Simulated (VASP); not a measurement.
# AlN (P6_3mc) in VASP: further runs

AlN is run at these levels: LDA; tasks: single point, relaxation of cell and atoms.

All numbers are computed with VASP 6.6.1; they aren't measurements. Logs are shortened: lines on timing, memory, paths and dates and some standing lists are left out, and cuts for length are marked.

**1. The cell of the first run**

It takes space group P6_3mc (No. 186, hexagonal). The conventional cell has a = 3.089 Å, b = 3.089 Å, c = 4.943 Å, α = 90.00°, β = 90.00°, γ = 120.00°. Within 2.5 Å of Al (site symmetry 3m) lie 4 N at 1.88 to 1.89 Å. Within 2.5 Å of N (site symmetry 3m) lie 4 Al at 1.88 to 1.89 Å.

**2. Single point, LDA**

Input file INCAR:

```
PREC = Accurate
ENCUT = 600
EDIFF = 1E-6
ISMEAR = 0
SIGMA = 0.02
LREAL = False
LASPH = True
NELM = 120
ALGO = Normal
ISIF = 2
LWAVE = False
LCHARG = True
GGA = CA
LELF = True
LVHAR = True
NBANDS = 16
GGA_COMPAT = False
```

Input file KPOINTS:

```
Automatic mesh
0
Gamma
  9 9 6
```

Input file POSCAR:

```
AlN
1.0
    3.0887664416      0.0000000000      0.0000000000
   -1.5443832208      2.6749502048      0.0000000000
    0.0000000000      0.0000000000      4.9433279103
Al N
2 2
Direct
    0.6666666667      0.3333333333      0.4990085923
    0.3333333333      0.6666666667      0.9990085923
    0.6666666667      0.3333333333      0.8809914077
    0.3333333333      0.6666666667      0.3809914077
```

Potentials or basis: VASP PAW LDA potentials, release 64 (Al, N).

The run is started by

```bash
> cat potpaw_LDA.64/Al/POTCAR potpaw_LDA.64/N/POTCAR > POTCAR
> mpirun -np 1 vasp_std > vasp.out
```

OUTCAR:

```text
PREC = Accurate
   ENCUT = 600
   EDIFF = 1E-6
   ISMEAR = 0
   LREAL = False
   LASPH = True
   NELM = 120
   ISIF = 2
   GGA = CA

 ion  position               nearest neighbor table
   1  0.667  0.333  0.499-   4 1.88   4 1.88   4 1.88   3 1.89   2 3.05   2 3.05   2 3.05   2 3.05
                             2 3.05   2 3.05
   2  0.333  0.667  0.999-   3 1.88   3 1.88   3 1.88   4 1.89   1 3.05   1 3.05   1 3.05   1 3.05
                             1 3.05   1 3.05
   3  0.667  0.333  0.881-   2 1.88   2 1.88   2 1.88   1 1.89
   4  0.333  0.667  0.381-   1 1.88   1 1.88   1 1.88   2 1.89

  LATTYP: Found a hexagonal cell.
 ALAT       =     3.0887664416
 C/A-ratio  =     1.6004213992

  Lattice vectors:

 A1 = (   3.0887664416,   0.0000000000,   0.0000000000)
 A2 = (  -1.5443832208,   2.6749502048,   0.0000000000)
 A3 = (   0.0000000000,   0.0000000000,   4.9433279103)

Analysis of symmetry for initial positions (statically):
=====================================================================
 Subroutine PRICEL returns:
 Original cell was already a primitive cell.

 Routine SETGRP: Setting up the symmetry group for a
 hexagonal supercell.

 Subroutine GETGRP returns: Found 12 space group operations
 (whereof  6 operations were pure point group operations)
 out of a pool of 24 trial point group operations.

The static configuration has the point symmetry C_3v.
 The point group associated with its full space group is C_6v.

Analysis of symmetry for dynamics (positions and initial velocities):
=====================================================================
 Subroutine PRICEL returns:
 Original cell was already a primitive cell.

 Routine SETGRP: Setting up the symmetry group for a
 hexagonal supercell.

 Subroutine GETGRP returns: Found 12 space group operations
 (whereof  6 operations were pure point group operations)
 out of a pool of 24 trial point group operations.

The dynamic configuration has the point symmetry C_3v.
 The point group associated with its full space group is C_6v.

 Subroutine INISYM returns: Found 12 space group operations
 (whereof  6 operations are pure point group operations),
 and found     1 'primitive' translations

----------------------------------------------------------------------------------------

                                     Primitive cell
[... 95 lines left out ...]
   EDIFF  = 0.1E-05   stopping-criterion for ELM
   LREAL  =      F    real-space projection
   EDIFFG = 0.1E-04   stopping-criterion for IOM
   NSW    =      0    number of steps for IOM
   IBRION =     -1    ionic relax: 0-MD 1-quasi-New 2-CG
   NFREE  =      0    steps in history (QN), initial steepest desc. (CG)
   ISIF   =      2    stress and relaxation
   ISYM   =      2    0-nonsym 1-usesym 2-fastsym
   POTIM  = 0.5000    time-step for ionic-motion
   TEBEG  =    0.0;   TEEND  =   0.0 temperature during run
   PSTRESS=    0.0 pullay stress
   NELECT =      16.0000    total number of electrons
   NUPDOWN=      -1.0000    fix difference up-down
   EMIN   =  10.00;   EMAX   =-10.00  energy-range for DOS
   EFERMI =   0.00;   METHOD = LEGACY
   ISMEAR =     0;   SIGMA  =   0.02  broadening in eV -4-tet -1-fermi 0-gaus
   EFERMI_NEDOS =   21; number of points for ismear=-14 and -15
   IALGO  =     38    algorithm
   IMIX   =      4    mixing-type and parameters
     AMIX     =   0.40;   BMIX     =  1.00
     AMIX_MAG =   1.60;   BMIX_MAG =  1.00
  volume/ion in A,a.u.               =      10.21        68.91
  Fermi-wavevector in a.u.,A,eV,Ry     =   1.197866  2.263638 19.522755  1.434882
  Thomas-Fermi vector in A             =   2.333769
   LORBIT       =      0    0 simple, 1 ext, 2 COOP (PROOUT), +10 PAW based schemes
   GGA     = CA    functional components
   LHFCALC =     F    Hartree Fock is set to
   AEXX    =    0.0000 exact exchange contribution
   IVDW    =     0    specifies the selected vdW correction
   LEPSILON=     F    determine dielectric tensor
   LRPA    =     F    only Hartree local field effects (RPA)
 non-spin polarized calculation
 Gauss-broadening in eV      SIGMA  =   0.02
  energy-cutoff  :      600.00
  volume of cell :       40.84
 maximum number of plane-waves:      1387
 NGX is ok and might be reduce to    28

 number of electron      15.9999999 magnetization

 Free energy of the ion-electron system (eV)
  ---------------------------------------------------
  ext. energy  EPLUGINS =         0.00000000
  ---------------------------------------------------
  free energy    TOTEN  =       -32.84227042 eV

  energy without entropy =      -32.84227042  energy(sigma->0) =      -32.84227042

 E-fermi :   6.2842     XC(G=0): -11.3432

 val. band max:        6.1144316712   @ k =   0.0000   0.0000   0.0000
 cond. band min:      10.5375088876   @ k =   0.0000   0.0000   0.0000
 fundamental gap:      4.4230772164
 Fermi energy:         6.2841707545

 k-point     1 :       0.0000    0.0000    0.0000
  band No.  band energies     occupation
      1      -9.0591      2.00000
      2      -6.7653      2.00000
      3      -0.0398      2.00000
      4       5.2243      2.00000
      5       5.2243      2.00000
      6       5.8859      2.00000
[... 433 lines left out ...]
      3       1.2510      2.00000
      4       1.8510      2.00000
      5       1.8510      2.00000
      6       3.3271      2.00000
[... 8 lines left out ...]
     15      19.1423      0.00000
     16      21.2720      0.00000

 [... further k-points ...]

------------------------ aborting loop because EDIFF is reached ----------------------------------------

  FORCE on cell =-STRESS in cart. coord.  units (eV):
  Direction    XX          YY          ZZ          XY          YZ          ZX
  --------------------------------------------------------------------------------------
  -------------------------------------------------------------------------------------
  Total        0.1340938      0.1340938      0.1285541      0.0000000      0.0000000      0.0000000
  in kB        5.2601622      5.2601622      5.0428538      0.0000000      0.0000000      0.0000000
  external PRESSURE =       5.1877261 kB  Pullay stress =       0.0000000 kB

 VOLUME and BASIS-vectors are now :
 -----------------------------------------------------------------------------
  energy-cutoff  :      600.00
  volume of cell :       40.84
      direct lattice vectors                 reciprocal lattice vectors
     3.088766442  0.000000000  0.000000000     0.323753841  0.186919367  0.000000000
    -1.544383221  2.674950205  0.000000000     0.000000000  0.373838735  0.000000000
     0.000000000  0.000000000  4.943327910     0.000000000  0.000000000  0.202292872

 POSITION                                       TOTAL-FORCE (eV/Angst)
 -----------------------------------------------------------------------------------
      1.54438      0.89165      2.46676         0.000000     -0.000000     -0.000494
     -0.00000      1.78330      4.93843        -0.000000      0.000000     -0.000494
      1.54438      0.89165      4.35503        -0.000000      0.000000      0.000494
     -0.00000      1.78330      1.88337         0.000000     -0.000000      0.000494
 -----------------------------------------------------------------------------------
    total drift:                               -0.000000      0.000000     -0.000698

  FREE ENERGIE OF THE ION-ELECTRON SYSTEM (eV)
  ---------------------------------------------------
  free  energy   TOTEN  =       -32.8422704221 eV

  energy  without entropy=      -32.8422704221  energy(sigma->0) =      -32.84227042
```

stdout:

```text
POSCAR found type information on POSCAR AlN
 POSCAR found :  2 types and       4 ions
 scaLAPACK will be used
 LDA part: xc-table for (Slater(with rela. corr.)+CA(PZ))
 , standard interpolation
 POSCAR, INCAR and KPOINTS ok, starting setup
 FFT: planning ... GRIDC
 FFT: planning ... GRID_SOFT
 FFT: planning ... GRID
 WAVECAR not read
 entering main loop
```

It took 47 s on 1 thread of Intel Xeon 8481C, shared host; peak memory 0.17 GiB.

What came out:

```yaml
Free_energy: -32.8423 eV
Pressure: 0.5 GPa
Band_gap_on_the_k_mesh: 4.42 eV
```

A k mesh can miss the band edges.

**3. Relaxation of cell and atoms, LDA**

This run uses another cell than the first one, of 10.63 Å³/atom.

Input file INCAR:

```
SYSTEM = AlN
PREC = Accurate
ENCUT = 600
EDIFF = 1E-7
ISMEAR = 0
SIGMA = 0.02
LREAL = .False.
LASPH = .True.
NELM = 120
ALGO = Normal
ISIF = 3
LWAVE = .False.
LCHARG = .False.
IBRION = 2
NSW = 100
EDIFFG = -0.002
GGA_COMPAT = .False.
NELMIN = 4
```

Input file KPOINTS:

```
Automatic mesh
0
Gamma
  9 9 6
  0 0 0
```

Input file POSCAR:

```
AlN
1.0
    3.1285881400      0.0000000000      0.0000000000
   -1.5642940700      2.7094368000      0.0000000000
    0.0000000000      0.0000000000      5.0169550000
Al N
2 2
Direct
    0.6666666700      0.3333333300      0.4992870000
    0.3333333300      0.6666666700      0.9992870000
    0.6666666700      0.3333333300      0.8807130000
    0.3333333300      0.6666666700      0.3807130000
```

Potentials or basis: VASP PAW LDA potentials, release 64 (Al, N).

The run is started by

```bash
> cat potpaw_LDA.64/Al/POTCAR potpaw_LDA.64/N/POTCAR > POTCAR
> mpirun -np 1 vasp_std > vasp.out
```

OUTCAR:

```text
SYSTEM = AlN
   PREC = Accurate
   ENCUT = 600
   EDIFF = 1E-7
   ISMEAR = 0
   LREAL = .False.
   LASPH = .True.
   NELM = 120
   ISIF = 3
   IBRION = 2
   NSW = 100
   EDIFFG = -0.002
   NELMIN = 4

 ion  position               nearest neighbor table
   1  0.667  0.333  0.499-   4 1.90   4 1.90   4 1.90   3 1.91   2 3.09   2 3.09   2 3.09   2 3.09
                             2 3.09   2 3.09
   2  0.333  0.667  0.999-   3 1.90   3 1.90   3 1.90   4 1.91   1 3.09   1 3.09   1 3.09   1 3.09
                             1 3.09   1 3.09
   3  0.667  0.333  0.881-   2 1.90   2 1.90   2 1.90   1 1.91
   4  0.333  0.667  0.381-   1 1.90   1 1.90   1 1.90   2 1.91

  LATTYP: Found a hexagonal cell.
 ALAT       =     3.1285881400
 C/A-ratio  =     1.6035843567

  Lattice vectors:

 A1 = (   3.1285881400,   0.0000000000,   0.0000000000)
 A2 = (  -1.5642940700,   2.7094368000,   0.0000000000)
 A3 = (   0.0000000000,   0.0000000000,   5.0169550000)

Analysis of symmetry for initial positions (statically):
=====================================================================
 Subroutine PRICEL returns:
 Original cell was already a primitive cell.

 Routine SETGRP: Setting up the symmetry group for a
 hexagonal supercell.

 Subroutine GETGRP returns: Found 12 space group operations
 (whereof  6 operations were pure point group operations)
 out of a pool of 24 trial point group operations.

The static configuration has the point symmetry C_3v.
 The point group associated with its full space group is C_6v.

Analysis of symmetry for dynamics (positions and initial velocities):
=====================================================================
 Subroutine PRICEL returns:
 Original cell was already a primitive cell.

 Routine SETGRP: Setting up the symmetry group for a
 hexagonal supercell.

 Subroutine GETGRP returns: Found 12 space group operations
 (whereof  6 operations were pure point group operations)
[... 148 lines left out ...]

 number of electron      16.0000000 magnetization

 Free energy of the ion-electron system (eV)
  ---------------------------------------------------
  ext. energy  EPLUGINS =         0.00000000
  ---------------------------------------------------
  free energy    TOTEN  =       -32.80646264 eV

  energy without entropy =      -32.80646264  energy(sigma->0) =      -32.80646264

------------------------ aborting loop because EDIFF is reached ----------------------------------------

  FORCE on cell =-STRESS in cart. coord.  units (eV):
  Direction    XX          YY          ZZ          XY          YZ          ZX
  --------------------------------------------------------------------------------------
  -------------------------------------------------------------------------------------
  Total       -1.9841030     -1.9841030     -1.9545611      0.0000000      0.0000000     -0.0000000
  in kB      -74.7493058    -74.7493054    -73.6363408      0.0000000      0.0000000     -0.0000000
  external PRESSURE =     -74.3783173 kB  Pullay stress =       0.0000000 kB
[... 253 lines left out ...]
--------------------------------------- Ionic step        8  -------------------------------------------

 number of electron      15.9999999 magnetization

 Free energy of the ion-electron system (eV)
  ---------------------------------------------------
  ext. energy  EPLUGINS =         0.00000000
  ---------------------------------------------------
  free energy    TOTEN  =       -32.84440890 eV

  energy without entropy =      -32.84440890  energy(sigma->0) =      -32.84440890

 E-fermi :   6.1903     XC(G=0): -11.3321

 val. band max:        6.0878067825   @ k =   0.0000   0.0000   0.0000
 cond. band min:      10.4899326966   @ k =   0.0000   0.0000   0.0000
 fundamental gap:      4.4021259141
 Fermi energy:         6.1902668328

 k-point     1 :       0.0000    0.0000    0.0000
  band No.  band energies     occupation
      1      -9.0684      2.00000
      2      -6.7835      2.00000
      3      -0.0538      2.00000
      4       5.2014      2.00000
      5       5.2014      2.00000
      6       5.8620      2.00000
      7       5.8620      2.00000
      8       6.0878      2.00000
      9      10.4899      0.00000
     10      12.7986      0.00000
     11      16.7229      0.00000
     12      17.1698      0.00000
[... 331 lines left out ...]
 k-point    24 :       0.3333    0.3333    0.1667
  band No.  band energies     occupation
      1      -6.3973      2.00000
      2      -6.3973      2.00000
      3       1.2376      2.00000
      4       1.8311      2.00000
      5       1.8311      2.00000
      6       3.3083      2.00000
      7       4.1693      2.00000
      8       4.1693      2.00000
      9      11.4056      0.00000
     10      14.3366      0.00000
     11      15.1961      0.00000
     12      15.1961      0.00000

 [... further k-points ...]

------------------------ aborting loop because EDIFF is reached ----------------------------------------

  FORCE on cell =-STRESS in cart. coord.  units (eV):
  Direction    XX          YY          ZZ          XY          YZ          ZX
  --------------------------------------------------------------------------------------
  -------------------------------------------------------------------------------------
  Total       -0.0048928     -0.0048928     -0.0066520      0.0000000     -0.0000000      0.0000000
  in kB       -0.1914505     -0.1914505     -0.2602860      0.0000000     -0.0000000      0.0000000
  external PRESSURE =      -0.2143956 kB  Pullay stress =       0.0000000 kB
[... 19 lines left out ...]
  FREE ENERGIE OF THE ION-ELECTRON SYSTEM (eV)
  ---------------------------------------------------
  free  energy   TOTEN  =       -32.8444088988 eV

  energy  without entropy=      -32.8444088988  energy(sigma->0) =      -32.84440890

 reached required accuracy - stopping structural energy minimisation
```

OSZICAR:

```text
N       E                     dE             d eps       ncg     rms          rms(c)
DAV:   1     0.558252041606E+02    0.55825E+02   -0.82454E+03  1152   0.133E+03
DAV:   2    -0.334416499796E+02   -0.89267E+02   -0.81595E+02  1644   0.226E+02
DAV:   3    -0.377426084398E+02   -0.43010E+01   -0.42811E+01  1516   0.540E+01
DAV:   4    -0.377769090287E+02   -0.34301E-01   -0.34284E-01  1324   0.570E+00
[... 58 lines left out ...]
DAV:   1    -0.328444158190E+02   -0.19354E-04   -0.15032E-03  1152   0.366E-01    0.177E-02
DAV:   2    -0.328444097486E+02    0.60705E-05   -0.36172E-05  1380   0.516E-02    0.667E-03
DAV:   3    -0.328444090432E+02    0.70538E-06   -0.23958E-06  1268   0.133E-02    0.232E-03
DAV:   4    -0.328444089192E+02    0.12401E-06   -0.34774E-07  1136   0.524E-03    0.997E-04
DAV:   5    -0.328444088988E+02    0.20343E-07   -0.66708E-08   584   0.238E-03
   8 F= -.32844409E+02 E0= -.32844409E+02  d E =-.291145E-04
```

It took 1.9 min on 1 thread of Intel Xeon (Emerald Rapids), shared host; peak memory 0.17 GiB.

What came out:

```yaml
Free_energy: -32.8444 eV
Relaxed_volume: 10.24 Å³/atom
Relaxed_cell: a = 3.091 Å, b = 3.091 Å, c = 4.948 Å, α = 90.00°, β = 90.00°, γ = 120.00°
Space_group_after_relaxing_to_0.1_Å: P6_3mc (No. 186)
Energy_gained_by_relaxing: 9.5 meV/atom
Ionic_steps: 8
Pressure_after_relaxing: 0.0 GPa
Band_gap_on_the_k_mesh: 4.40 eV
```

Step by step:
| step | energy change (eV) | largest force (eV/Å) | pressure (GPa) | volume (Å³) |
| --- | --- | --- | --- | --- |
| 1 | 0.0000 | 0.0034 | -7.44 | 42.53 |
| 2 | -0.0050 | 0.0240 | 7.79 | 39.56 |
| 3 | -0.0378 | 0.0107 | -0.04 | 40.96 |
| 4 | -0.0378 | 0.0109 | 0.11 | 40.93 |
| 5 | -0.0379 | 0.0149 | 0.12 | 40.92 |
| 6 | -0.0379 | 0.0169 | 0.12 | 40.92 |
| 7 | -0.0379 | 0.0085 | -0.12 | 40.96 |
| 8 | -0.0379 | 0.0016 | -0.02 | 40.95 |

Final structure:
```
Al N
1.0
     3.09119    0.00000    0.00000
    -1.54560    2.67705    0.00000
     0.00000    0.00000    4.94802
Al N
2 2
Direct
  0.66667 0.33333 0.49904
  0.33333 0.66667 0.99904
  0.66667 0.33333 0.88096
  0.33333 0.66667 0.38096
```

A k mesh can miss the band edges.

**4. Single point, LDA**

This run uses another cell than the first one, of 10.63 Å³/atom.

Input file INCAR:

```
SYSTEM = AlN
ALGO     = Normal         ! electronic algorithm
EDIFF    = 1E-6           ! SCF threshold, eV
ENCUT    = 600            ! plane-wave cutoff, eV
GGA_COMPAT= .FALSE.      
ISIF     = 2              ! what is computed and relaxed
ISMEAR   = 0              ! smearing method
LASPH    = .TRUE.         ! aspherical terms in the spheres
LCHARG   = .FALSE.        ! write CHGCAR
LREAL    = .FALSE.        ! projectors in reciprocal space
LWAVE    = .FALSE.        ! write WAVECAR
NBANDS   = 16             ! bands
NELM     = 120            ! most SCF steps
PREC     = Accurate       ! precision mode
SIGMA    = 0.1            ! smearing width, eV
```

Input file KPOINTS:

```
k-points
0
G
  6 6 4
  0 0 0
```

POSCAR is that of step 3.

The run is started by

```bash
> cat potpaw_LDA.64/Al/POTCAR potpaw_LDA.64/N/POTCAR > POTCAR
> mpirun -np 1 vasp_std > vasp.out
```

Run time: 21 s. Hardware: 1 thread of Intel Xeon (Emerald Rapids), shared host; peak memory 0.15 GiB.

It converged, with:

```
Free energy            : -32.8050 eV
Pressure               : -7.5 GPa
Band gap on the k mesh : 4.08 eV
```

Forces on the atoms (eV/Å):
```
Al   0.000  0.000  0.002
Al   0.000  0.000  0.002
N    0.000  0.000 -0.002
N    0.000  0.000 -0.002
```

Stress tensor (GPa, compression positive):
```
-7.50  0.00  0.00
 0.00 -7.50  0.00
 0.00  0.00 -7.42
```

Levels at points of the mesh, in eV from the valence-band top:
```
           k point  band 6  band 7  band 8  band 9  band 10  band 11
(0.00, 0.00, 0.00)   -0.20   -0.20    0.00    4.08     6.41    10.33
(0.50, 0.00, 0.00)   -2.07   -1.77   -0.68    5.61     5.64     7.93
(0.00, 0.00, 0.50)   -0.53   -0.53   -0.53    6.28     6.28    10.00
(0.50, 0.00, 0.50)   -1.45   -1.36   -1.36    5.13     5.13     8.97
```

Caveat: the cell stands under tension.

**5. Overview**

```csv
task,cell,k mesh,smearing,gap on the mesh (eV),pressure (GPa)
single point,"a = 3.089, b = 3.089, c = 4.943 Å, angles 90.0, 90.0, 120.0°, 4 atoms, atomic positions A",9 × 9 × 6,gaussian 0.02 eV,4.42,0.5
relaxation of cell and atoms,"relaxed from a = 3.129, b = 3.129, c = 5.017 Å, angles 90.0, 90.0, 120.0°, 4 atoms, atomic positions B",9 × 9 × 6,gaussian 0.02 eV,4.40,0.0
single point,"a = 3.129, b = 3.129, c = 5.017 Å, angles 90.0, 90.0, 120.0°, 4 atoms, atomic positions B",6 × 6 × 4,gaussian 0.1 eV,4.08,-7.5
```

Alike in all rows: level LDA; potentials or basis VASP PAW LDA potentials, release 64 (Al, N); no spin polarisation; cutoff (eV) 600.

Caveats: the cell stands under tension (at least some runs).

Total energies depend on the potentials used, so only differences within one code and one set of settings carry meaning.
